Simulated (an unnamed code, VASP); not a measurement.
This is a calculation of CoO for the unnamed code.

input.yaml

```yaml
crystal:
  lattice:
    - [0.0, 2.1595492692, 2.1595492692]
    - [2.1595492692, 0.0, 2.1595492692]
    - [2.1595492692, 2.1595492692, 0.0]
  atoms:
    - { symbol: Co, position: [0.0, 0.0, 0.0], spin: 2.0 }
    - { symbol: O, position: [0.5, 0.5, 0.5] }
hamiltonian:
  xc: pbesol
  pseudopotentials: { kind: paw }
  dispersion: d4
magnetization:
  spin_polarized: true
kpoints:
  mp_grid: { grid: [11, 11, 11] }
scf:
  occupations: { method: fermi_dirac, width: 0.05 }
output:
  forces: true
  stress: true
  eigenvalues: true
```

Potentials or basis: unnamed-code PAW.

Run with:

```bash
$ dft run input.yaml --threads 2 --pin off --max-ram 5120MiB --backend cpu --events-out ev --progress --plain --runs-dir out
```

Task: Set up the same calculation for VASP 6.6.1. Potentials there: VASP PAW PBE potentials, release 64 (Co_sv, O_h).

Result: As run (the cutoff follows the program's own potentials):

The input INCAR:

```
PREC = Accurate
ENCUT = 1340
EDIFF = 1E-6
ISMEAR = -1
SIGMA = 0.05
LREAL = F
LASPH = T
NELM = 200
ALGO = Normal
ISIF = 2
LWAVE = F
LCHARG = T
ISPIN = 2
MAGMOM = 2 0
LORBIT = 11
LMAXMIX = 4
GGA = PS
IVDW = 13
LELF = T
LVHAR = T
NBANDS = 22
GGA_COMPAT = F
```

Contents of KPOINTS:

```
regular mesh
0
Gamma
  11 11 11
```

File POSCAR:

```
CoO
1.0
    0.0000000000      2.1595492692      2.1595492692
    2.1595492692      0.0000000000      2.1595492692
    2.1595492692      2.1595492692      0.0000000000
Co O
1 1
Direct
    0.0000000000      0.0000000000      0.0000000000
    0.5000000000      0.5000000000      0.5000000000
```

Potentials or basis: VASP PAW PBE potentials, release 64 (Co_sv, O_h).

Launch:

```bash
$ cat potpaw_PBE.64/Co_sv/POTCAR potpaw_PBE.64/O_h/POTCAR > POTCAR
$ mpirun -np 1 vasp_std > vasp.out
```

Both were run:

|  | VASP | unnamed code | unnamed code less VASP |
| --- | --- | --- | --- |
| gap on the k mesh at the Fermi level (eV) | none | none | - |
| pressure (GPa) | -18.8 | -18.1 | +0.66 |
| net moment per atom (μB) | 1.49 | 1.50 | +0.001 |
| size of the moment on the site where the two differ most (μB) | 0.25 | 0.35 | +0.099 |

VASP's potentials were made for PBE, not for PBEsol. Site moments also hang on the region over which each program counts them. A gap of «none» marks a metal or a gap that the smearing closes.

How long it took:

- unnamed code: 2 s of wall time on 2 threads of an Intel Xeon Platinum 8488C (Sapphire Rapids), started by `dft run input.yaml --threads 2 --pin off --max-ram 5120MiB --backend cpu --events-out ev --progress --plain --runs-dir out`.

Each run was timed once on a host shared with other jobs, which can slow it. A time includes anything else that the run computed. The unnamed code was a development build.
